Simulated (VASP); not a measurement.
Set up this calculation in VASP 6.6.1, as the native input.

| Item | Value |
| --- | --- |
| Task | single point |
| Functional | PBE |
| Potentials or basis | VASP PAW PBE potentials, release 64 (Cd, O) |
| Cutoff | 600 eV |
| k mesh | 4 × 4 × 4 |
| Occupations | gaussian, width 0.2 eV |
| Spin | no spin polarisation |
| Dipole correction | no |
| Further INCAR settings | ALGO = Normal; EDIFF = 1e-06; NBANDS = 40 |

The structure of CdO3 lies in POSCAR:

```
CdO3
1.0
    4.3834708481      0.0000000000      0.0000000000
    0.0000000000      4.3834708481      0.0000000000
    0.0000000000      0.0000000000      4.3834708481
Cd O
2 6
Direct
    0.0000000000      0.0000000000      0.0000000000
    0.5000000000      0.5000000000      0.5000000000
    0.5000000000      0.2500000000      0.0000000000
    0.0000000000      0.5000000000      0.7500000000
    0.7500000000      0.0000000000      0.5000000000
    0.5000000000      0.7500000000      0.0000000000
    0.0000000000      0.5000000000      0.2500000000
    0.2500000000      0.0000000000      0.5000000000
```

The cell was generated, and may not be a known phase.

The input as run:

INCAR

```
SYSTEM = CdO3
PREC = Accurate ; ENCUT = 600
EDIFF = 1E-6 ; ISMEAR = 0
SIGMA = 0.2 ; LREAL = .False.
LASPH = .True. ; NELM = 120
ALGO = Normal ; ISIF = 2
LWAVE = .False. ; LCHARG = .False.
GGA = PE ; NBANDS = 40
GGA_COMPAT = .False.
```

KPOINTS

```
Automatic mesh
0
Gamma
  4 4 4
  0 0 0
```

Potentials or basis: VASP PAW PBE potentials, release 64 (Cd, O).

Command:

```sh
$ cat potpaw_PBE.64/Cd/POTCAR potpaw_PBE.64/O/POTCAR > POTCAR
$ mpirun -np 1 vasp_std > vasp.out
```

It gave:

* Pressure: 0.5 GPa
* Band gap on the k mesh: zero (bands 30 and 31 overlap by 0.22 eV)

Caveat: semilocal functionals underestimate gaps, and a narrow one can read as zero.

Wall time 32 s on 1 thread of Intel Xeon 8481C (shared host), peak memory 0.21 GiB.
